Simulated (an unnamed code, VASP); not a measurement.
HfIrO3 in VASP and in the unnamed code

POSCAR

```
HfIrO3
1.0
    3.0480763200      0.0000000000      0.0000000000
    1.5240386600     -4.7909703600      0.0000000000
    0.0000000000      0.0000000000     -7.0806646600
Hf Ir O
2 2 6
Direct
    0.2496000000      0.5008000000      0.7500000000
    0.7504000000      0.4992000000      0.2500000000
    0.0000000000      0.0000000000      0.0000000000
    0.0000000000      0.0000000000      0.5000000000
    0.9251200000      0.1497600000      0.7500000000
    0.0748800000      0.8502400000      0.2500000000
    0.6267300000      0.7465400000      0.9500600000
    0.3732700000      0.2534600000      0.4500600000
    0.3732700000      0.2534600000      0.0499400000
    0.6267300000      0.7465400000      0.5499400000
```

Contents of INCAR.step1:

```
  ALGO = Normal
  EDIFF = 1E-4
  ENCUT = 520
  GGA = PE
  ISMEAR = -5
  LASPH = T
  LCHARG = F
  LDAU = T
  LDAUJ = 0 0 0
  LDAUL = -1 2 -1
  LDAUTYPE = 2
  LDAUU = 0 3.82 0
  LMAXMIX = 4
  LREAL = F
  LWAVE = T
  NBANDS = 48
  NELM = 150
  PREC = Accurate
  SIGMA = 0.1
```

The input INCAR.step2:

```
  ALGO = Normal
  EDIFF = 1E-7
  ENCUT = 520
  ISIF = 2
  ISMEAR = -5
  ISTART = 1
  IVDW = 12
  LASPH = T
  LCHARG = F
  LDAU = T
  LDAUJ = 0 0 0
  LDAUL = -1 2 -1
  LDAUPRINT = 1
  LDAUTYPE = 2
  LDAUU = 0 3.82 0
  LMAXMIX = 4
  LMIXTAU = T
  LREAL = F
  LWAVE = F
  METAGGA = R2SCAN
  NBANDS = 48
  NELM = 150
  PREC = Accurate
  SIGMA = 0.1
  VDW_A1 = 0.49484001
  VDW_A2 = 5.73083694
  VDW_S6 = 1.0
  VDW_S8 = 0.78981345
```

KPOINTS

```
k-points
0
Gamma
  6 6 3
```

Input for the unnamed code:

```yaml
crystal:
  lattice:
    - [3.04807632, 0.0, 0.0]
    - [1.52403866, -4.79097036, 0.0]
    - [0.0, 0.0, -7.08066466]
  atoms:
    - { symbol: Hf, position: [0.2496, 0.5008, 0.75] }
    - { symbol: Hf, position: [0.7504, 0.4992, 0.25] }
    - { symbol: Ir, position: [0.0, 0.0, 0.0] }
    - { symbol: Ir, position: [0.0, 0.0, 0.5] }
    - { symbol: O, position: [0.92512, 0.14976, 0.75] }
    - { symbol: O, position: [0.07488, 0.85024, 0.25] }
    - { symbol: O, position: [0.62673, 0.74654, 0.95006] }
    - { symbol: O, position: [0.37327, 0.25346, 0.45006] }
    - { symbol: O, position: [0.37327, 0.25346, 0.04994] }
    - { symbol: O, position: [0.62673, 0.74654, 0.54994] }
  symmetry: { tolerance: 0.0003 }
kpoints:
  mp_grid: { grid: [6, 6, 3], shift: [0, 0, 0] }
magnetization:
  spin_polarized: false
scf:
  occupations: { method: tetrahedron }
hamiltonian:
  pseudopotentials: { kind: paw }
  xc: r2scan
  hubbard:
    projectors: all-electron-ortho-atomic
    sites: [{ species: Ir, l: d, u_eff: 3.82 }]
  dispersion: d3bj
basis:
  ecutwfc: 500
output:
  forces: true
  stress: true
  eigenvalues: true
  write_density: true
  write_potential: true
  elf: true
  volumetric_format: npy
```

Alike in both runs: task single point; functional r2SCAN; dispersion D3(BJ); k mesh 6 × 6 × 3; occupations tetrahedron; no spin polarisation; Hubbard terms Ir d U = 3.82 eV.

```csv
,VASP,unnamed code
version,VASP 6.6.1,unnamed code
potentials or method,"VASP PAW PBE potentials, release 64 (Hf_pv, Ir, O)",PAW plane waves
plane-wave cutoff (eV),520,500
valence electrons in the cell,74,122
```

|  | VASP | unnamed code | unnamed code less VASP |
| --- | --- | --- | --- |
| gap on the k mesh at the Fermi level (eV) | none | none | - |
| pressure (GPa) | 18.5 | 21.2 | +2.76 |
| traceless stress, the component that is largest in VASP (GPa) | 7.62 | 8.25 | +0.636 |
| rms of the force components (eV/Å) | 1.790 | 1.751 | -0.0388 |

VASP's potentials were made for PBE, not for r2SCAN. The programs project onto different local orbitals, so the same U acts differently, and such runs can settle in different states. Atom by atom the forces differ by 0.057 eV/Å (rms over components). A gap of «none» marks a metal or a gap that the smearing closes. VASP's potentials hold 74 valence electrons a cell and the unnamed code's 122, so a difference there can come from the potentials and not from the codes. The unnamed code's warnings: band table not solved further, dispersion damping borrowed, filled band counts differ across k points, structure snapped to symmetry, tetrahedron derivatives may miss energy slope.

The k mesh is coarse, so the values compare programs but aren't converged. Spin-orbit coupling is off throughout.
